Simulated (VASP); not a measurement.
Input of a VASP 6.6.1 run:

Contents of INCAR:

```
PREC = Accurate
ENCUT = 520
EDIFF = 1E-7
ISMEAR = 0
SIGMA = 0.05
LREAL = F
LASPH = T
NELM = 150
ALGO = Normal
ISIF = 2
LWAVE = F
LCHARG = F
ISPIN = 2
MAGMOM = 0 6.98 0 0
LORBIT = 11
LMAXMIX = 6
GGA = PE
NBANDS = 30
```

KPOINTS

```
Automatic mesh
0
Gamma
  6 6 6
```

POSCAR

```
NaCmO2
1.0
    1.7714660366      1.0227563931      5.6475080510
   -1.7714660366      1.0227563931      5.6475080510
    0.0000000000     -2.0455127862      5.6475080510
Na Cm O
1 1 2
Direct
    0.5000000000      0.5000000000      0.5000000000
    0.0000000000      0.0000000000      0.0000000000
    0.2609003511      0.2609003511      0.2609003511
    0.7390996489      0.7390996489      0.7390996489
```

Potentials or basis: VASP PAW PBE potentials, release 64 (Na_pv, Cm, O).

Command:

```bash
$ cat potpaw_PBE.64/Na_pv/POTCAR potpaw_PBE.64/Cm/POTCAR potpaw_PBE.64/O/POTCAR > POTCAR
$ mpirun -np 1 vasp_std > vasp.out
```

Q: What does it give for the pressure?

A: 0.0 GPa.

Q: What does it give for the site moments?

A: Na +0.00; Cm +6.71; O +0.01 μB.

Q: Estimate the net moment.

A: 7.00 μB per cell.

Q: What does it give for the largest force?

A: 0.008 eV/Å.

Stress tensor (GPa, compression positive):
```
-0.06  0.00  0.00
 0.00 -0.06  0.00
 0.00  0.00  0.04
```

Caveat: the magnetic or orbital state may not be the lowest.

Cost: the PBE single point behind this (4 atoms in its input) took 5.4 min of wall time on one MPI rank of Intel Xeon Platinum 8259CL (Skylake/Cascade Lake). The host was shared, so the time is rough.
